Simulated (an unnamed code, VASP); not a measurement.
SiO2 in VASP and in the unnamed code

```
Si O
1.0
     2.51039    0.00000    0.00000
    -1.25519    2.17406    0.00000
     0.00000    0.00000   32.00000
Si O
1 2
Direct
  0.00000 0.00000 0.50000
  0.33333 0.66667 0.53395
  0.33333 0.66667 0.46605
```

Change from the starting cell: biaxial strain -0.040, atoms relaxed.

Alike in both runs: functional PBE; dispersion D3(BJ); k mesh 12 × 12 × 1; occupations gaussian, width 0.02 eV; no spin polarisation.

The unnamed code relaxed the structure, and its values are those at the end. VASP's run is a single point on that final structure, the one shown.

|  | VASP | unnamed code |
| --- | --- | --- |
| version | VASP 6.6.1 | unnamed code |
| potentials or method | VASP PAW PBE potentials, release 64 (Si, O), cutoff 520 eV | scalar-relativistic, plane waves, PAW |
| valence electrons in the cell | 16 | 16 |

The unnamed code gave:

- gap on the k mesh at the Fermi level (eV): 4.21
- least direct gap on the mesh (eV): 4.37
- rms of the force components (eV/Å): 0.003

Question: Estimate VASP's values.

Answer: gap on the k mesh at the Fermi level (eV): 4.16; least direct gap on the mesh (eV): 4.33; rms of the force components (eV/Å): 0.024.

The unnamed code's warnings: stress scf threshold loose, xc potential rough in thin density.

Time and hardware:

- unnamed code: 12 s of wall time on 1 thread of an AMD EPYC 7R43 (Zen 3), started by `dft run input.yaml --threads 1 --pin off --max-ram 2560MiB --backend cpu --events-out ev --progress --plain --runs-dir out`.

Each time is that of a single run on a shared host, so it is rough. The unnamed code's time covers its whole relaxation, of 2 steps. The unnamed code was a development build. These times show the scale of the cost.
